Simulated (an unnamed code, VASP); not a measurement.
# Al2Au in VASP and in the unnamed code

INCAR

```
ALGO     = Normal         # electronic algorithm
EDIFF    = 1E-7           # SCF threshold, eV
EDIFFG   = -0.002         # ionic threshold
ENCUT    = 500            # plane-wave cutoff, eV
GGA      = PS             # functional
GGA_COMPAT= F            
IBRION   = 2              # ionic algorithm
ISIF     = 3              # what is computed and relaxed
ISMEAR   = -1             # smearing method
LASPH    = T              # aspherical terms in the spheres
LCHARG   = F              # write CHGCAR
LREAL    = F              # projectors in reciprocal space
LWAVE    = F              # write WAVECAR
NELM     = 120            # most SCF steps
NELMIN   = 4            
NSW      = 100            # ionic steps
PREC     = Accurate       # precision mode
SIGMA    = 0.05           # smearing width, eV
```

The input KPOINTS:

```
k-points
0
Gamma
  8 8 8
```

File POSCAR:

```
Al2Au
1.0
    0.0000000000      3.0000000000      3.0000000000
    3.0000000000      0.0000000000      3.0000000000
    3.0000000000      3.0000000000      0.0000000000
Al Au
2 1
Direct
    0.2500000000      0.2500000000      0.2500000000
    0.7500000000      0.7500000000      0.7500000000
    0.0000000000      0.0000000000      0.0000000000
```

Input for the unnamed code:

```yaml
crystal:
  lattice:
    - [0.0, 3.0, 3.0]
    - [3.0, 0.0, 3.0]
    - [3.0, 3.0, 0.0]
  atoms:
    - { symbol: Al, position: [0.25, 0.25, 0.25] }
    - { symbol: Al, position: [0.75, 0.75, 0.75] }
    - { symbol: Au, position: [0.0, 0.0, 0.0] }
kpoints:
  mp_grid: { grid: [8, 8, 8] }
scf:
  occupations: { method: fermi_dirac, width: 0.05 }
hamiltonian:
  xc: pbesol
  pseudopotentials: { kind: paw }
relax:
  f_tol: 0.002
  max_steps: 80
  cell: {}
output:
  forces: true
  stress: true
```

Alike in both runs: task relaxation of cell and atoms; functional PBEsol; k mesh 8 × 8 × 8; occupations fermi-dirac, width 0.05 eV; no spin polarisation.

|  | VASP | unnamed code |
| --- | --- | --- |
| version | VASP 6.6.1 | unnamed code |
| potentials or method | VASP PAW PBE potentials, release 64 (Al, Au) | PAW with the unnamed code's default frozen-core files, scalar-relativistic |
| plane-wave cutoff (eV) | 500 | 420 |
| valence electrons in the cell | 17 | 25 |

```tsv
	VASP	unnamed code	unnamed code less VASP
relaxed volume (Å³/atom)	17.98	18.01	+0.033
relaxed length of the cell vector where the two differ most in proportion (Å)	4.241	4.244	+0.0026
```

VASP's potentials were made for PBE, not for PBEsol. VASP's potentials hold 17 valence electrons a cell and the unnamed code's 25, so a difference there can come from the potentials and not from the codes.

Spin-orbit coupling is off throughout.

Cost of the runs:

- unnamed code: 1.8 s of wall time on 2 threads of an Arm Neoverse V2, started by `dft run input.yaml --threads 2 --pin off --max-ram 6144MiB --backend cpu --events-out ev --progress --plain --runs-dir out`.

Each time is that of a single run on a host shared with other jobs, which can slow it. The unnamed code's time covers its whole relaxation, of 3 steps. The unnamed code was a development build. These times show the scale of the cost.
